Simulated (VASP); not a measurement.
# KCd3 (Fm-3m) in VASP: notebook

Runs on KCd3. Level: LDA. Tasks: relaxation of cell and atoms.

Program: VASP 6.6.1. These are calculated values, not measurements. Logs are shortened: lines on timing, memory, paths and dates and some standing lists are left out, and cuts for length are marked.

## Step 1: The cell of the first run

The structure is cubic, space group Fm-3m (No. 225). The conventional cell has a = 7.821 Å, b = 7.821 Å, c = 7.821 Å, α = 90.00°, β = 90.00°, γ = 90.00°. Within 4.5 Å of K (site symmetry m-3m) lie 14 Cd at 3.39 to 3.91 Å. Cd (site symmetry -43m) has 4 K at 3.39 Å and 10 Cd at 3.39 to 3.91 Å within 4.5 Å. Cd (site symmetry m-3m) has 8 Cd at 3.39 Å and 6 K at 3.91 Å within 4.5 Å.

## Step 2: Relaxation of cell and atoms, LDA, target pressure 20 GPa, at which the enthalpy is minimised

File INCAR:

```
SYSTEM = KCd3
PREC     = Accurate       ! precision mode
ENCUT    = 500            ! plane-wave cutoff, eV
EDIFF    = 1E-7           ! SCF threshold, eV
ISMEAR   = 1              ! smearing method
SIGMA    = 0.1            ! smearing width, eV
LREAL    = .FALSE.        ! projectors in reciprocal space
LASPH    = .TRUE.         ! aspherical terms in the spheres
NELM     = 120            ! most SCF steps
ALGO     = Normal         ! electronic algorithm
ISIF     = 3              ! what is computed and relaxed
LWAVE    = .FALSE.        ! write WAVECAR
LCHARG   = .FALSE.        ! write CHGCAR
GGA      = CA             ! functional
IBRION   = 2              ! ionic algorithm
NSW      = 80             ! ionic steps
EDIFFG   = -0.01          ! ionic threshold
PSTRESS  = 200.0        
GGA_COMPAT= .FALSE.      
NELMIN   = 4
```

File KPOINTS:

```
regular mesh
0
G
  3 3 3
  0 0 0
```

File POSCAR:

```
KCd3
1.0
    0.0000000000      3.9107430000      3.9107430000
    3.9107430000      0.0000000000      3.9107430000
    3.9107430000      3.9107430000      0.0000000000
K Cd
1 3
Direct
    0.0000000000      0.0000000000      0.0000000000
    0.2500000000      0.2500000000      0.2500000000
    0.7500000000      0.7500000000      0.7500000000
    0.5000000000      0.5000000000      0.5000000000
```

Potentials or basis: VASP PAW LDA potentials, release 64 (K_sv, Cd).

On the command line:

```bash
cat potpaw_LDA.64/K_sv/POTCAR potpaw_LDA.64/Cd/POTCAR > POTCAR
mpirun -np 1 vasp_std > vasp.out
```

OUTCAR:

```text
SYSTEM = KCd3
   PREC = Accurate
   ENCUT = 500
   EDIFF = 1E-7
   ISMEAR = 1
   LREAL = .FALSE.
   LASPH = .TRUE.
   NELM = 120
   ISIF = 3
   GGA = CA
   IBRION = 2
   NSW = 80
   EDIFFG = -0.01
   PSTRESS = 200.0
   NELMIN = 4

 ion  position               nearest neighbor table
   1  0.000  0.000  0.000-   3 3.39   3 3.39   3 3.39   2 3.39   3 3.39   2 3.39   2 3.39   2 3.39

   2  0.250  0.250  0.250-   1 3.39   1 3.39   1 3.39   1 3.39   4 3.39   4 3.39   4 3.39   4 3.39

   3  0.750  0.750  0.750-   4 3.39   4 3.39   4 3.39   1 3.39   4 3.39   1 3.39   1 3.39   1 3.39

   4  0.500  0.500  0.500-   2 3.39   2 3.39   2 3.39   2 3.39   3 3.39   3 3.39   3 3.39   3 3.39

  LATTYP: Found a face centered cubic cell.
 ALAT       =     7.8214860000

  Lattice vectors:

 A1 = (   0.0000000000,   3.9107430000,   3.9107430000)
 A2 = (   3.9107430000,   0.0000000000,   3.9107430000)
 A3 = (   3.9107430000,   3.9107430000,   0.0000000000)

Analysis of symmetry for initial positions (statically):
=====================================================================
 Subroutine PRICEL returns:
 Original cell was already a primitive cell.

 Routine SETGRP: Setting up the symmetry group for a
 face centered cubic supercell.

 Subroutine GETGRP returns: Found 48 space group operations
 (whereof 48 operations were pure point group operations)
 out of a pool of 48 trial point group operations.

The static configuration has the point symmetry O_h .

Analysis of symmetry for dynamics (positions and initial velocities):
=====================================================================
 Subroutine PRICEL returns:
 Original cell was already a primitive cell.

 Routine SETGRP: Setting up the symmetry group for a
 face centered cubic supercell.

 Subroutine GETGRP returns: Found 48 space group operations
 (whereof 48 operations were pure point group operations)
 out of a pool of 48 trial point group operations.

The dynamic configuration has the point symmetry O_h .

 Subroutine INISYM returns: Found 48 space group operations
 (whereof 48 operations are pure point group operations),
 and found     1 'primitive' translations

----------------------------------------------------------------------------------------

                                     Primitive cell

  volume of cell :     119.6211

  direct lattice vectors                    reciprocal lattice vectors
     0.000000000  3.910743000  3.910743000    -0.127852943  0.127852943  0.127852943
     3.910743000  0.000000000  3.910743000     0.127852943 -0.127852943  0.127852943
     3.910743000  3.910743000  0.000000000     0.127852943  0.127852943 -0.127852943

  length of vectors
     5.530625790  5.530625790  5.530625790     0.221447792  0.221447792  0.221447792

  position of ions in fractional coordinates (direct lattice)
[... 35 lines left out ...]

 Found      4 irreducible k-points:

 Following reciprocal coordinates:
            Coordinates               Weight
  0.000000  0.000000  0.000000      1.000000
  0.333333  0.000000  0.000000      8.000000
  0.333333  0.333333  0.000000      6.000000
 -0.333333  0.333333  0.000000     12.000000
   k-points           NKPTS =      4   k-points in BZ     NKDIM =      4   number of bands    NBANDS=     27
   number of dos      NEDOS =    301   number of ions     NIONS =      4
   total plane-waves  NPLWV =  64000
   dimension x,y,z NGX =    40 NGY =   40 NGZ =   40
   dimension x,y,z NGXF=    80 NGYF=   80 NGZF=   80
   ions per type =               1   3
   NGX,Y,Z   is equivalent  to a cutoff of  12.02, 12.02, 12.02 a.u.
   NGXF,Y,Z  is equivalent  to a cutoff of  24.05, 24.05, 24.05 a.u.
 SYSTEM =  KCd3
   PREC   = accura    normal or accurate (medium, high low for compatibility)
   ISTART =      0    job   : 0-new  1-cont  2-samecut
   ICHARG =      2    charge: 1-file 2-atom 10-const
   ISPIN  =      1    spin polarized calculation?
   LNONCOLLINEAR =      F non collinear calculations
   LSORBIT =      F    spin-orbit coupling
   LASPH  =      T    aspherical Exc in radial PAW
   ENCUT  =  500.0 eV  36.75 Ry    6.06 a.u.  10.08 10.08 10.08*2*pi/ulx,y,z
   NELM   =    120;   NELMIN=  4; NELMDL= -5     # of ELM steps
   EDIFF  = 0.1E-06   stopping-criterion for ELM
   LREAL  =      F    real-space projection
   EDIFFG = -.1E-01   stopping-criterion for IOM
   NSW    =     80    number of steps for IOM
   IBRION =      2    ionic relax: 0-MD 1-quasi-New 2-CG
   NFREE  =      1    steps in history (QN), initial steepest desc. (CG)
   ISIF   =      3    stress and relaxation
   ISYM   =      2    0-nonsym 1-usesym 2-fastsym
   POTIM  = 0.5000    time-step for ionic-motion
   TEBEG  =    0.0;   TEEND  =   0.0 temperature during run
   PSTRESS=  200.0 pullay stress
   NELECT =      45.0000    total number of electrons
   NUPDOWN=      -1.0000    fix difference up-down
   EMIN   =  10.00;   EMAX   =-10.00  energy-range for DOS
   EFERMI =   0.00;   METHOD = LEGACY
   ISMEAR =     1;   SIGMA  =   0.10  broadening in eV -4-tet -1-fermi 0-gaus
   EFERMI_NEDOS =   21; number of points for ismear=-14 and -15
   IALGO  =     38    algorithm
   IMIX   =      4    mixing-type and parameters
     AMIX     =   0.40;   BMIX     =  1.00
     AMIX_MAG =   1.60;   BMIX_MAG =  1.00
  volume/ion in A,a.u.               =      29.91       201.81
  Fermi-wavevector in a.u.,A,eV,Ry     =   1.181797  2.233273 19.002513  1.396645
  Thomas-Fermi vector in A             =   2.318064
   LORBIT       =      0    0 simple, 1 ext, 2 COOP (PROOUT), +10 PAW based schemes
   GGA     = CA    functional components
   LHFCALC =     F    Hartree Fock is set to
   AEXX    =    0.0000 exact exchange contribution
   IVDW    =     0    specifies the selected vdW correction
   LEPSILON=     F    determine dielectric tensor
   LRPA    =     F    only Hartree local field effects (RPA)
 conjugate gradient relaxation of ions
 non-spin polarized calculation
 Methfessel and Paxton  Order N= 1 SIGMA  =   0.10
  energy-cutoff  :      500.00
  volume of cell :      119.62
 maximum number of plane-waves:      3071
   NGX = 21   NGY = 21   NGZ = 21

--------------------------------------- Ionic step        1  -------------------------------------------

 number of electron      44.9999987 magnetization

 Free energy of the ion-electron system (eV)
  ---------------------------------------------------
  ext. energy  EPLUGINS =         0.00000000
  ---------------------------------------------------
  free energy    TOTEN  =        -4.69871749 eV

  energy without entropy =       -4.68914553  energy(sigma->0) =       -4.69552684

 E-fermi :   1.0253     XC(G=0):  -9.4600

 val. band max:        0.9629250170   @ k =   0.3333   0.0000   0.0000
 cond. band min:       1.0563786041   @ k =  -0.3333   0.3333   0.0000
 fundamental gap:      0.0934535871
 Fermi energy:         1.0253197073
[... 444 lines left out ...]
--------------------------------------- Ionic step        6  -------------------------------------------

 number of electron      45.0000006 magnetization

 Free energy of the ion-electron system (eV)
  ---------------------------------------------------
  ext. energy  EPLUGINS =         0.00000000
  ---------------------------------------------------
  free energy    TOTEN  =        -4.16973672 eV

  energy without entropy =       -4.16948756  energy(sigma->0) =       -4.16965367

 E-fermi :   3.6954     XC(G=0): -11.9173

 val. band max:        3.6258516959   @ k =  -0.3333   0.3333   0.0000
 cond. band min:       4.1491826818   @ k =   0.3333   0.0000   0.0000
 fundamental gap:      0.5233309860
 Fermi energy:         3.6954131305
[... 153 lines left out ...]
  energy  without entropy=       -4.1694875596  energy(sigma->0) =       -4.16965367

  enthalpy is  TOTEN    =         4.9832136615 eV   P V=        9.1529503792

 reached required accuracy - stopping structural energy minimisation
```

OSZICAR:

```text
N       E                     dE             d eps       ncg     rms          rms(c)
DAV:   1     0.331230176889E+03    0.33123E+03   -0.21836E+04   216   0.151E+03
DAV:   2     0.953644405845E+01   -0.32169E+03   -0.31354E+03   219   0.417E+02
DAV:   3    -0.440291435010E+01   -0.13939E+02   -0.13892E+02   245   0.889E+01
[... 67 lines left out ...]
DAV:   4    -0.416974688937E+01    0.44093E-03   -0.18191E-03   319   0.217E-01    0.194E-01
DAV:   5    -0.416973659803E+01    0.10291E-04   -0.15985E-04   308   0.101E-01    0.576E-02
DAV:   6    -0.416973647275E+01    0.12528E-06   -0.28663E-05   303   0.451E-02    0.132E-02
DAV:   7    -0.416973674850E+01   -0.27575E-06   -0.26801E-06   268   0.123E-02    0.568E-03
DAV:   8    -0.416973671776E+01    0.30731E-07   -0.35676E-07   193   0.624E-03
   6 F= 0.49832137E+01 E0= 0.49832967E+01  d E =-.201123E-02
```

CONTCAR:

```text
KCd3
   1.00000000000000
    -0.0000000000000000    3.3220326740643169    3.3220326740643169
     3.3220326740643169   -0.0000000000000000    3.3220326740643169
     3.3220326740643169    3.3220326740643169   -0.0000000000000000
  K               Cd
     1     3
Direct
     0.0000000000000000    0.0000000000000000    0.0000000000000000
     0.2500000000000000    0.2500000000000000    0.2500000000000000
     0.7500000000000000    0.7500000000000000    0.7500000000000000
     0.5000000000000000    0.5000000000000000    0.5000000000000000

  0.00000000E+00  0.00000000E+00  0.00000000E+00
  0.00000000E+00  0.00000000E+00  0.00000000E+00
  0.00000000E+00  0.00000000E+00  0.00000000E+00
  0.00000000E+00  0.00000000E+00  0.00000000E+00
```

Wall time 61 s (1 thread of Intel Xeon 8481C, shared host); peak memory 0.21 GiB.

What came out:

- Free energy: -4.1697 eV
- Relaxed volume: 18.33 Å³/atom
- Relaxed cell: a = 4.698 Å, b = 4.698 Å, c = 4.698 Å, α = 60.00°, β = 60.00°, γ = 60.00°
- Space group after relaxing (to 0.1 Å): Fm-3m (No. 225)
- Energy change on relaxing (the run minimises the enthalpy): +132.2 meV/atom
- Ionic steps: 6
- Pressure after relaxing: 20.0 GPa
- Band gap on the k mesh: zero (an odd number of electrons rules out a gap without spin polarisation)

The path:
```tsv
step	energy change (eV)	largest force (eV/Å)	pressure (GPa)	volume (Å³)
1	0.0000	0.0000	-2.44	119.62
2	3.3232	0.0000	56.92	60.77
3	0.5068	0.0000	19.68	73.50
4	0.6053	0.0000	21.10	72.73
5	0.4490	0.0000	18.83	73.98
6	0.5290	0.0000	20.00	73.32
```

Final structure:
```
K Cd
1.0
     0.00000    3.32203    3.32203
     3.32203    0.00000    3.32203
     3.32203    3.32203    0.00000
K Cd
1 3
Direct
  0.00000 0.00000 0.00000
  0.25000 0.25000 0.25000
  0.75000 0.75000 0.75000
  0.50000 0.50000 0.50000
```

Caveat: the k points lie up to 0.55 Å⁻¹ apart in the final cell, too coarse for converged energies and pressures of a metal; the cell is relaxed towards a set pressure, so the run minimises the enthalpy, not the energy; the volume moved by over 15 % at a fixed basis, so the end points are rough.

## Step 3: Relaxation of cell and atoms, LDA, target pressure 40 GPa, at which the enthalpy is minimised

File INCAR:

```
  PREC = Accurate
  ENCUT = 500
  EDIFF = 1E-7
  ISMEAR = 1
  SIGMA = 0.1
  LREAL = False
  LASPH = True
  NELM = 120
  ALGO = Normal
  ISIF = 3
  LWAVE = False
  LCHARG = False
  IBRION = 2
  NSW = 80
  EDIFFG = -0.01
  PSTRESS = 400.0
  GGA_COMPAT = False
  NELMIN = 4
```

File KPOINTS:

```
regular mesh
0
Gamma
  3 3 3
```

POSCAR is that of step 2.

Potentials or basis: VASP PAW LDA potentials, release 64 (K_sv, Cd).

On the command line:

```bash
cat potpaw_LDA.64/K_sv/POTCAR potpaw_LDA.64/Cd/POTCAR > POTCAR
mpirun -np 1 vasp_std > vasp.out
```

Run time: 2.7 min. Hardware: 1 thread of Intel Xeon (Emerald Rapids), shared host; peak memory 0.22 GiB.

Results (log left out):

| Quantity | Value |
| --- | --- |
| Free energy | -2.6906 eV |
| Relaxed volume | 16.29 Å³/atom |
| Relaxed cell | a = 4.517 Å, b = 4.517 Å, c = 4.517 Å, α = 60.00°, β = 60.00°, γ = 60.00° |
| Space group after relaxing (to 0.1 Å) | Fm-3m (No. 225) |
| Energy change on relaxing (the run minimises the enthalpy) | +502.0 meV/atom |
| Ionic steps | 10 |
| Pressure after relaxing | 40.0 GPa |
| Band gap on the k mesh | zero (an odd number of electrons rules out a gap without spin polarisation) |

Step by step:
| step | energy change (eV) | largest force (eV/Å) | pressure (GPa) | volume (Å³) |
| --- | --- | --- | --- | --- |
| 1 | 0.0000 | 0.0000 | -2.44 | 119.62 |
| 2 | 67.9532 | 0.0000 | 1097.14 | 28.21 |
| 3 | -0.4110 | 0.0000 | -2.50 | 100.76 |
| 4 | -0.4159 | 0.0000 | 3.13 | 88.19 |
| 5 | 4.3175 | 0.0000 | 69.65 | 58.24 |
| 6 | 1.4352 | 0.0000 | 32.46 | 67.70 |
| 7 | 1.9339 | 0.0000 | 39.02 | 65.46 |
| 8 | 2.1535 | 0.0000 | 41.88 | 64.59 |
| 9 | 1.7610 | 0.0000 | 36.75 | 66.19 |
| 10 | 2.0081 | 0.0000 | 39.98 | 65.16 |

Final structure:
```xyz
4
Lattice="0.0000 3.1938 3.1938 3.1938 0.0000 3.1938 3.1938 3.1938 0.0000" Properties=species:S:1:pos:R:3 pbc="T T T"
K     0.0000    0.0000    0.0000
Cd    1.5969    1.5969    1.5969
Cd    4.7907    4.7907    4.7907
Cd    3.1938    3.1938    3.1938
```

Levels at points of the mesh, in eV from the Fermi level:
| k point | band 19 | band 20 | band 21 | band 22 | band 23 | band 24 | band 25 | band 26 |
| --- | --- | --- | --- | --- | --- | --- | --- | --- |
| (0.00, 0.00, 0.00) | -8.68 | -8.68 | 0.95 | 0.95 | 0.95 | 2.57 | 3.73 | 3.73 |

Caveat: the k points lie up to 0.57 Å⁻¹ apart in the final cell, too coarse for converged energies and pressures of a metal; the cell is relaxed towards a set pressure, so the run minimises the enthalpy, not the energy; the volume moved by over 15 % at a fixed basis, so the end points are rough.

The gap in the log of VASP goes by the Fermi energy; the results here count the filled bands.